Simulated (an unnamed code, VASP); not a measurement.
**One calculation of CsBr, two programs**

```xyz
2
Lattice="4.2628 0.0000 0.0000 0.0000 4.3194 0.0000 0.0000 0.0000 4.3194" Properties=species:S:1:pos:R:3 pbc="T T T"
Cs    0.0000    0.0000    0.0000
Br    2.1314    2.1597    2.1597
```

Change from the starting cell: uniaxial_x strain -1.3%.

Alike in both runs: task single point; functional PBE; k mesh 6 × 6 × 6; occupations fermi-dirac, width 0.02 eV; no spin polarisation.

|  | VASP | unnamed code |
| --- | --- | --- |
| version | VASP 6.6.1 | unnamed code |
| potentials or method | VASP PAW PBE potentials, release 64 (Cs_sv, Br) | plane waves, PAW |
| plane-wave cutoff (eV) | 520 | 420 |
| valence electrons in the cell | 16 | 16 |

|  | VASP | unnamed code | unnamed code less VASP |
| --- | --- | --- | --- |
| gap on the k mesh at the Fermi level (eV) | 4.44 | 4.46 | +0.014 |
| pressure (GPa) | 0.9 | 0.9 | -0.05 |
| traceless stress, the component that is largest in VASP (GPa) | 0.20 | 0.20 | -0.001 |

The functional is the same, so the differences come from potentials, cutoffs and numerics.

Neither program's run includes spin-orbit coupling.

Cost of the runs:

|  | VASP | unnamed code |
| --- | --- | --- |
| wall time | not given | 3.3 s |
| run on | 1 core | 4 threads |
| processor | Intel Xeon Platinum 8259CL (Skylake/Cascade Lake) | not recorded |
| launch command | `mpirun -np 1 vasp_std > vasp.out` | `dft run input.yaml --threads 4 --pin off --max-ram 3686MiB --backend cpu --events-out ev --progress --plain --runs-dir out` |

Each time is that of a single run on a host shared with other jobs, which can slow it. A run may also have computed things that aren't shown. The unnamed code was a development build. These times show the scale of the cost.
